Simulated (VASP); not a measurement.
# Bi (Fd-3m) in VASP: a series of runs

Runs on Bi. Level: r2SCAN. Tasks: single point, relaxation of cell and atoms.

Program: VASP 6.6.1. These are calculated values, not measurements. Logs are shortened: lines on timing, memory, paths and dates and some standing lists are left out, and cuts for length are marked.

**1. The cell of the first run**

The structure is cubic, space group Fd-3m (No. 227). The conventional cell has a = 7.237 Å, b = 7.237 Å, c = 7.237 Å, α = 90.00°, β = 90.00°, γ = 90.00°. Bi (site symmetry -43m) has 4 Bi at 3.13 Å within 4.1 Å.

This isn't the form of Bi at room conditions, which is rhombohedral.

**2. Single point, r2SCAN, non-collinear spin, zero start, spin-orbit coupling**

Input file POSCAR:

```
Bi
1.0
    0.0000000000      3.6182837686      3.6182837686
    3.6182837686      0.0000000000      3.6182837686
    3.6182837686      3.6182837686      0.0000000000
Bi
2
Direct
    0.1250000000      0.1250000000      0.1250000000
    0.8750000000      0.8750000000      0.8750000000
```

Input file INCAR.step1:

```
SYSTEM = Bi
ALGO = Normal
EDIFF = 1E-5
ENCUT = 550
GGA = PE
GGA_COMPAT = .FALSE.
ISMEAR = -1
LASPH = .TRUE.
LCHARG = .FALSE.
LREAL = .FALSE.
LSORBIT = .TRUE.
LWAVE = .TRUE.
MAGMOM = 0 0 0 0 0 0
NBANDS = 42
NELM = 200
PREC = Accurate
SIGMA = 0.1
```

Input file INCAR.step2:

```
SYSTEM = Bi
ALGO = Normal
EDIFF = 1E-6
ENCUT = 550
GGA_COMPAT = .FALSE.
ISIF = 2
ISMEAR = -1
ISTART = 1
LASPH = .TRUE.
LCHARG = .TRUE.
LMIXTAU = .TRUE.
LORBIT = 11
LORBMOM = .TRUE.
LREAL = .FALSE.
LSORBIT = .TRUE.
LVHAR = .TRUE.
LWAVE = .FALSE.
MAGMOM = 0 0 0 0 0 0
METAGGA = R2SCAN
NBANDS = 42
NELM = 200
PREC = Accurate
SIGMA = 0.1
```

Input file KPOINTS:

```
k-points
0
G
  8 8 8
  0 0 0
```

Potentials or basis: VASP PAW PBE potentials, release 64 (Bi_d).

Command:

```bash
$ cat potpaw_PBE.64/Bi_d/POTCAR > POTCAR
$ cp INCAR.step1 INCAR
$ mpirun -np 1 vasp_ncl > vasp.out
$ cp INCAR.step2 INCAR
$ mpirun -np 1 vasp_ncl > vasp.out
```

OUTCAR:

```text
SYSTEM = Bi
   EDIFF = 1E-6
   ENCUT = 550
   ISIF = 2
   ISMEAR = -1
   ISTART = 1
   LASPH = .TRUE.
   LORBIT = 11
   LREAL = .FALSE.
   LSORBIT = .TRUE.
   METAGGA = R2SCAN
   NELM = 200
   PREC = Accurate

 ion  position               nearest neighbor table
   1  0.125  0.125  0.125-   2 3.13   2 3.13   2 3.13   2 3.13
   2  0.875  0.875  0.875-   1 3.13   1 3.13   1 3.13   1 3.13

  LATTYP: Found a face centered cubic cell.
 ALAT       =     7.2365675372

  Lattice vectors:

 A1 = (   0.0000000000,   3.6182837686,   3.6182837686)
 A2 = (   3.6182837686,   0.0000000000,   3.6182837686)
 A3 = (   3.6182837686,   3.6182837686,   0.0000000000)

Analysis of symmetry for initial positions (statically):
=====================================================================
 Subroutine PRICEL returns:
 Original cell was already a primitive cell.

 Routine SETGRP: Setting up the symmetry group for a
 face centered cubic supercell.

 Subroutine GETGRP returns: Found 48 space group operations
 (whereof 12 operations were pure point group operations)
 out of a pool of 48 trial point group operations.

The static configuration has the point symmetry D_3d.
 The point group associated with its full space group is O_h .

Analysis of symmetry for dynamics (positions and initial velocities):
=====================================================================
 Subroutine PRICEL returns:
 Original cell was already a primitive cell.

 Routine SETGRP: Setting up the symmetry group for a
 face centered cubic supercell.

 Subroutine GETGRP returns: Found 48 space group operations
 (whereof 12 operations were pure point group operations)
 out of a pool of 48 trial point group operations.

The dynamic configuration has the point symmetry D_3d.
 The point group associated with its full space group is O_h .

Analysis of structural, dynamic, and magnetic symmetry:
=====================================================================
 Subroutine PRICEL returns:
 Original cell was already a primitive cell.

 Routine SETGRP: Setting up the symmetry group for a
 face centered cubic supercell.

 Subroutine GETGRP returns: Found 48 space group operations
 (whereof 12 operations were pure point group operations)
 out of a pool of 48 trial point group operations.

The overall configuration has the point symmetry D_3d.
 The point group associated with its full space group is O_h .

 Subroutine INISYM returns: Found 48 space group operations
 (whereof 12 operations are pure point group operations),
 and found     1 'primitive' translations

----------------------------------------------------------------------------------------

                                     Primitive cell

  volume of cell :      94.7410

  direct lattice vectors                    reciprocal lattice vectors
     0.000000000  3.618283769  3.618283769    -0.138187061  0.138187061  0.138187061
     3.618283769  0.000000000  3.618283769     0.138187061 -0.138187061  0.138187061
     3.618283769  3.618283769  0.000000000     0.138187061  0.138187061 -0.138187061

  length of vectors
     5.117025978  5.117025978  5.117025978     0.239347011  0.239347011  0.239347011

  position of ions in fractional coordinates (direct lattice)
     0.125000000  0.125000000  0.125000000
     0.875000000  0.875000000  0.875000000

  ion indices of the primitive-cell ions
   primitive index   ion index
                 1           1
                 2           2

----------------------------------------------------------------------------------------

 KPOINTS: k-points

Automatic generation of k-mesh.
 Grid dimensions read from file:
 generate k-points for:    8    8    8

 Generating k-lattice:

  Cartesian coordinates                     Fractional coordinates (reciprocal lattice)
    -0.017273383  0.017273383  0.017273383     0.125000000  0.000000000  0.000000000
[... 99 lines left out ...]
 number of electron      29.9999990 magnetization      -0.0000000     -0.0000000      0.0000000

 Free energy of the ion-electron system (eV)
  ---------------------------------------------------
  ext. energy  EPLUGINS =         0.00000000
  ---------------------------------------------------
  free energy    TOTEN  =      -118.21042917 eV

  energy without entropy =     -118.18901400  energy(sigma->0) =     -118.19972159

 E-fermi :   3.4990     XC(G=0):  -8.5136

 val. band max:        3.3444643359   @ k =   0.3750   0.3750   0.0000
 cond. band min:       3.5158146331   @ k =   0.2500   0.2500   0.0000
 fundamental gap:      0.1713502973
 Fermi energy:         3.4990330135

 k-point     1 :       0.0000    0.0000    0.0000
  band No.  band energies     occupation
      1     -21.3814      1.00000
      2     -21.3814      1.00000
      3     -21.3814      1.00000
      4     -21.3814      1.00000
      5     -21.3180      1.00000
      6     -21.3180      1.00000
[... 1069 lines left out ...]
     41      11.2374      0.00000
     42      11.2374      0.00000

 [... further k-points ...]

------------------------ aborting loop because EDIFF is reached ----------------------------------------

  FORCE on cell =-STRESS in cart. coord.  units (eV):
  Direction    XX          YY          ZZ          XY          YZ          ZX
  --------------------------------------------------------------------------------------
  -------------------------------------------------------------------------------------
  Total        0.3689071      0.3689071      0.3689071     -0.0000000      0.0000000     -0.0000000
  in kB        6.2386377      6.2386377      6.2386377     -0.0000000      0.0000000     -0.0000000
  external PRESSURE =       6.2386377 kB  Pullay stress =       0.0000000 kB

 VOLUME and BASIS-vectors are now :
 -----------------------------------------------------------------------------
  energy-cutoff  :      550.00
  volume of cell :       94.74
      direct lattice vectors                 reciprocal lattice vectors
     0.000000000  3.618283769  3.618283769    -0.138187061  0.138187061  0.138187061
     3.618283769  0.000000000  3.618283769     0.138187061 -0.138187061  0.138187061
     3.618283769  3.618283769  0.000000000     0.138187061  0.138187061 -0.138187061

 POSITION                                       TOTAL-FORCE (eV/Angst)
 -----------------------------------------------------------------------------------
      0.90457      0.90457      0.90457         0.000000      0.000000     -0.000000
      6.33200      6.33200      6.33200        -0.000000     -0.000000      0.000000
 -----------------------------------------------------------------------------------
    total drift:                                0.000000     -0.000000     -0.000000

  FREE ENERGIE OF THE ION-ELECTRON SYSTEM (eV)
  ---------------------------------------------------
  free  energy   TOTEN  =      -118.2104291740 eV

  energy  without entropy=     -118.1890139984  energy(sigma->0) =     -118.19972159

 orbital moment (x)

 # of ion     p       d       tot
 ----------------------------------------
  1         0.000  -0.000   0.000
  2         0.000  -0.000   0.000
 ----------------------------------------
            0.000  -0.000   0.000

 orbital moment (y)

 # of ion     p       d       tot
 ----------------------------------------
  1        -0.000   0.000  -0.000
  2         0.000  -0.000   0.000
 ----------------------------------------
            0.000   0.000   0.000

 orbital moment (z)

 # of ion     p       d       tot
 ----------------------------------------
  1         0.000   0.000   0.000
  2         0.000  -0.000  -0.000
 ----------------------------------------
            0.000  -0.000  -0.000

 Spin-Orbit-Coupling matrix elements

 Ion:    1  E_soc:     -1.7589630
 l=   1
     0.0000000    -0.2295071    -0.2295071
    -0.2295071     0.0000000    -0.2295071
    -0.2295071    -0.2295071     0.0000000
 l=   2
     0.0000000    -0.0126361     0.0000000    -0.0126361    -0.0510173
    -0.0126361     0.0000000    -0.0382630    -0.0126361    -0.0127543
     0.0000000    -0.0382630     0.0000000    -0.0382630     0.0000000
    -0.0126361    -0.0126361    -0.0382630     0.0000000    -0.0127543
    -0.0510173    -0.0127543     0.0000000    -0.0127543     0.0000000
 l=   3
     0.0000000     0.0000000     0.0000000     0.0000000     0.0000000     0.0000000     0.0000000
     0.0000000     0.0000000     0.0000000     0.0000000     0.0000000     0.0000000     0.0000000
     0.0000000     0.0000000     0.0000000     0.0000000     0.0000000     0.0000000     0.0000000
     0.0000000     0.0000000     0.0000000     0.0000000     0.0000000     0.0000000     0.0000000
     0.0000000     0.0000000     0.0000000     0.0000000     0.0000000     0.0000000     0.0000000
     0.0000000     0.0000000     0.0000000     0.0000000     0.0000000     0.0000000     0.0000000
     0.0000000     0.0000000     0.0000000     0.0000000     0.0000000     0.0000000     0.0000000

 Ion:    2  E_soc:     -1.7589630
 l=   1
     0.0000000    -0.2295071    -0.2295071
    -0.2295071     0.0000000    -0.2295071
    -0.2295071    -0.2295071     0.0000000
 l=   2
     0.0000000    -0.0126361     0.0000000    -0.0126361    -0.0510173
    -0.0126361     0.0000000    -0.0382630    -0.0126361    -0.0127543
     0.0000000    -0.0382630     0.0000000    -0.0382630     0.0000000
    -0.0126361    -0.0126361    -0.0382630     0.0000000    -0.0127543
    -0.0510173    -0.0127543     0.0000000    -0.0127543     0.0000000
 l=   3
     0.0000000     0.0000000     0.0000000     0.0000000     0.0000000     0.0000000     0.0000000
     0.0000000     0.0000000     0.0000000     0.0000000     0.0000000     0.0000000     0.0000000
     0.0000000     0.0000000     0.0000000     0.0000000     0.0000000     0.0000000     0.0000000
     0.0000000     0.0000000     0.0000000     0.0000000     0.0000000     0.0000000     0.0000000
     0.0000000     0.0000000     0.0000000     0.0000000     0.0000000     0.0000000     0.0000000
     0.0000000     0.0000000     0.0000000     0.0000000     0.0000000     0.0000000     0.0000000
     0.0000000     0.0000000     0.0000000     0.0000000     0.0000000     0.0000000     0.0000000

 total charge

# of ion       s       p       d       tot
------------------------------------------
    1        1.499   1.367   9.893  12.759
    2        1.499   1.367   9.893  12.759
--------------------------------------------------
tot          2.998   2.734  19.786  25.518

 magnetization (x)

# of ion       s       p       d       tot
------------------------------------------
    1        0.000   0.000   0.000   0.000
    2        0.000   0.000  -0.000  -0.000
--------------------------------------------------
tot          0.000   0.000   0.000   0.000

 magnetization (y)

# of ion       s       p       d       tot
------------------------------------------
    1       -0.000   0.000   0.000  -0.000
    2       -0.000   0.000   0.000  -0.000
--------------------------------------------------
tot         -0.000   0.000   0.000  -0.000

 magnetization (z)

# of ion       s       p       d       tot
------------------------------------------
    1       -0.000   0.000   0.000  -0.000
    2       -0.000   0.000   0.000  -0.000
--------------------------------------------------
tot         -0.000   0.000   0.000  -0.000
```

Run time: 50 min. Hardware: 1 thread of Oxide Virtual Turin-like, shared host; peak memory 0.63 GiB.

Results:

```
Free energy                                           : -118.2104 eV
Pressure                                              : 0.6 GPa
Net moment                                            : 0.00 μB per cell
Valence electrons inside the program's atomic spheres : Bi 12.76
```

Moments on the atoms (μB; x, y, z):
```
Bi  0.00 0.00 0.00
Bi  0.00 0.00 0.00
```

Caveat: the PAW data sets were made with another functional, which shifts forces and pressure a little.

**3. Single point, r2SCAN**

POSCAR is that of step 2.

Input file INCAR.step1:

```
SYSTEM = Bi
  PREC = Accurate
  ENCUT = 550
  ISMEAR = -1
  SIGMA = 0.1
  LREAL = .FALSE.
  LASPH = .TRUE.
  NELM = 120
  NBANDS = 22
  GGA = PE
  ALGO = Normal
  EDIFF = 1E-5
  LWAVE = .TRUE.
  LCHARG = .FALSE.
  GGA_COMPAT = .FALSE.
```

Input file INCAR.step2:

```
SYSTEM = Bi
  PREC = Accurate
  ENCUT = 550
  EDIFF = 1E-6
  ISMEAR = -1
  SIGMA = 0.1
  LREAL = .FALSE.
  LASPH = .TRUE.
  NELM = 120
  ALGO = Normal
  ISIF = 2
  LWAVE = .FALSE.
  LCHARG = .FALSE.
  METAGGA = R2SCAN
  LMIXTAU = .TRUE.
  NBANDS = 22
  ISTART = 1
  GGA_COMPAT = .FALSE.
```

Input file KPOINTS:

```
Automatic mesh
0
G
  12 12 12
  0 0 0
```

Potentials or basis: VASP PAW PBE potentials, release 64 (Bi_d).

Command:

```bash
$ cat potpaw_PBE.64/Bi_d/POTCAR > POTCAR
$ cp INCAR.step1 INCAR
$ mpirun -np 1 vasp_std > vasp.out
$ cp INCAR.step2 INCAR
$ mpirun -np 1 vasp_std > vasp.out
```

OUTCAR:

```text
SYSTEM = Bi
   PREC = Accurate
   ENCUT = 550
   EDIFF = 1E-6
   ISMEAR = -1
   LREAL = .FALSE.
   LASPH = .TRUE.
   NELM = 120
   ISIF = 2
   METAGGA = R2SCAN
   ISTART = 1

 ion  position               nearest neighbor table
   1  0.125  0.125  0.125-   2 3.13   2 3.13   2 3.13   2 3.13
   2  0.875  0.875  0.875-   1 3.13   1 3.13   1 3.13   1 3.13

  LATTYP: Found a face centered cubic cell.
 ALAT       =     7.2365675372

  Lattice vectors:

[... 787 lines left out ...]

------------------------ aborting loop because EDIFF is reached ----------------------------------------

  FORCE on cell =-STRESS in cart. coord.  units (eV):
  Direction    XX          YY          ZZ          XY          YZ          ZX
  --------------------------------------------------------------------------------------
  -------------------------------------------------------------------------------------
  Total       -0.0618656     -0.0618656     -0.0618656      0.0000000      0.0000000      0.0000000
  in kB       -1.0462171     -1.0462171     -1.0462171      0.0000000      0.0000000      0.0000000
  external PRESSURE =      -1.0462171 kB  Pullay stress =       0.0000000 kB

 VOLUME and BASIS-vectors are now :
 -----------------------------------------------------------------------------
  energy-cutoff  :      550.00
  volume of cell :       94.74
      direct lattice vectors                 reciprocal lattice vectors
     0.000000000  3.618283769  3.618283769    -0.138187061  0.138187061  0.138187061
     3.618283769  0.000000000  3.618283769     0.138187061 -0.138187061  0.138187061
     3.618283769  3.618283769  0.000000000     0.138187061  0.138187061 -0.138187061

 POSITION                                       TOTAL-FORCE (eV/Angst)
 -----------------------------------------------------------------------------------
      0.90457      0.90457      0.90457        -0.000000     -0.000000     -0.000000
      6.33200      6.33200      6.33200         0.000000      0.000000      0.000000
 -----------------------------------------------------------------------------------
    total drift:                                0.000000      0.000000     -0.000000

  FREE ENERGIE OF THE ION-ELECTRON SYSTEM (eV)
  ---------------------------------------------------
  free  energy   TOTEN  =      -116.5323360923 eV

  energy  without entropy=     -116.5021176598  energy(sigma->0) =     -116.51722688
```

OUTCAR.step1:

```text
SYSTEM = Bi
   PREC = Accurate
   ENCUT = 550
   ISMEAR = -1
   LREAL = .FALSE.
   LASPH = .TRUE.
[... 822 lines left out ...]
      0.90457      0.90457      0.90457         0.000000      0.000000     -0.000000
      6.33200      6.33200      6.33200        -0.000000     -0.000000      0.000000
 -----------------------------------------------------------------------------------
    total drift:                                0.000000      0.000000     -0.000000

  FREE ENERGIE OF THE ION-ELECTRON SYSTEM (eV)
  ---------------------------------------------------
  free  energy   TOTEN  =        -7.4014608427 eV

  energy  without entropy=       -7.3692385139  energy(sigma->0) =       -7.38534968
```

OSZICAR.step1:

```text
N       E                     dE             d eps       ncg     rms          rms(c)
DAV:   1     0.303085665597E+03    0.30309E+03   -0.16295E+04  3168   0.155E+03
DAV:   2     0.190917246736E+02   -0.28399E+03   -0.27664E+03  3222   0.414E+02
DAV:   3    -0.646419211112E+01   -0.25556E+02   -0.25201E+02  3876   0.142E+02
DAV:   4    -0.737026835276E+01   -0.90608E+00   -0.90542E+00  3658   0.295E+01
DAV:   5    -0.741796375892E+01   -0.47695E-01   -0.47694E-01  4568   0.599E+00    0.110E+00
DAV:   6    -0.740679837292E+01    0.11165E-01   -0.17358E-02  4130   0.115E+00    0.664E-01
DAV:   7    -0.740083830080E+01    0.59601E-02   -0.18368E-02  3414   0.111E+00    0.110E-01
DAV:   8    -0.740134171293E+01   -0.50341E-03   -0.14821E-03  3476   0.340E-01    0.280E-02
DAV:   9    -0.740144375593E+01   -0.10204E-03   -0.12015E-04  2984   0.721E-02    0.119E-02
DAV:  10    -0.740145626508E+01   -0.12509E-04   -0.14549E-05  2944   0.283E-02    0.384E-03
DAV:  11    -0.740146084271E+01   -0.45776E-05   -0.96756E-06  2698   0.175E-02
   1 F= -.74014608E+01 E0= -.73853497E+01  d E =-.322223E-01
```

Wall time 15 min (1 thread of Oxide Virtual Turin-like, shared host); peak memory 0.3 GiB.

What came out:

```yaml
Free_energy: -116.5323 eV
Pressure: -0.1 GPa
Band_gap_on_the_k_mesh: zero (bands 15 and 16 overlap by 1.05 eV)
```

Levels at points of the mesh, in eV from the Fermi level:
```csv
k point,band 12,band 13,band 14,band 15,band 16,band 17,band 18,band 19
"(0.00, 0.00, 0.00)",-7.96,-1.45,-1.45,-1.45,0.91,0.91,0.91,3.56
"(0.50, 0.00, 0.00)",-9.86,-2.47,-2.27,-2.27,2.02,2.02,4.07,5.39
"(0.50, 0.50, 0.00)",-11.07,-3.15,-3.15,-0.38,-0.38,4.56,4.56,6.34
```

Caveat: the PAW data sets were made with another functional, which shifts forces and pressure a little; spin-orbit coupling is left out, which moves the levels of the heavy elements.

(Part 1 of 2 ends here.)

The gap in the log of VASP goes by the Fermi energy; the results here count the filled bands.